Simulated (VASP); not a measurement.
ZrGe2Pd3:

```
Zr Ge Pd
1.0
     4.39683    0.00000    0.00000
     0.00000    4.39683    0.00000
     0.00000    0.00000    5.44682
Zr Ge Pd
1 2 3
Cartesian
  2.1984 2.1984 2.7234
  0.0000 0.0000 0.0000
  0.0000 0.0000 2.7234
  2.1984 2.1984 0.0000
  0.0000 2.1984 0.0000
  2.1984 0.0000 0.0000
```

The cell was generated, and may not be a known phase.

| Item | Value |
| --- | --- |
| Program | VASP 6.6.1 |
| Task | relaxation of cell and atoms |
| Functional | PBE |
| Potentials or basis | VASP PAW PBE potentials, release 64 (Zr_sv, Ge_d, Pd) |
| Cutoff | 600 eV |
| k mesh | 4 × 4 × 3 |
| Occupations | gaussian, width 0.2 eV |
| Spin | no spin polarisation |

At the start: pressure 44.1 GPa; volume 17.55 Å³/atom.

Where does the relaxation end?

Over 10 steps the energy falls by 803.9 meV/atom and the volume is 21.03 Å³/atom (+19.8 %); space group P4/mmm (No. 123, to 0.1 Å) before and after.

The path:
| step | energy change (eV) | largest force (eV/Å) | pressure (GPa) | volume (Å³) |
| --- | --- | --- | --- | --- |
| 1 | 0.0000 | 0.0000 | 44.06 | 105.30 |
| 2 | -0.3050 | 0.0000 | -13.78 | 191.78 |
| 3 | -4.3749 | 0.0000 | -5.81 | 137.80 |
| 4 | -4.4102 | 0.0000 | -4.38 | 135.58 |
| 5 | -4.4193 | 0.0000 | -3.23 | 133.87 |
| 6 | -4.7746 | 0.0000 | -0.74 | 127.62 |
| 7 | -4.8178 | 0.0000 | 0.89 | 125.19 |
| 8 | -4.8180 | 0.0000 | 1.02 | 124.99 |
| 9 | -4.8217 | 0.0000 | -0.53 | 126.86 |
| 10 | -4.8236 | 0.0000 | 0.06 | 126.16 |

Final structure:
```
Zr Ge Pd
1.0
     5.02138    0.00000    0.00000
     0.00000    5.02138    0.00000
     0.00000    0.00000    5.00358
Zr Ge Pd
1 2 3
Direct
  0.50000 0.50000 0.50000
  0.00000 0.00000 0.00000
  0.00000 0.00000 0.50000
  0.50000 0.50000 0.00000
  0.00000 0.50000 0.00000
  0.50000 0.00000 0.00000
```

Caveat: the k points lie up to 0.42 Å⁻¹ apart in the final cell, too coarse for converged energies and pressures of a metal; the volume moved by over 15 % at a fixed basis, so the end points are rough.

Cost: the PBE cell relaxation behind this (6 atoms in its input) took 5.7 min (wall time) on one MPI rank of Intel Xeon 6975P-C (Granite Rapids). Launch command: `mpirun -np 1 vasp_std > vasp.out`. The host was shared with other jobs.
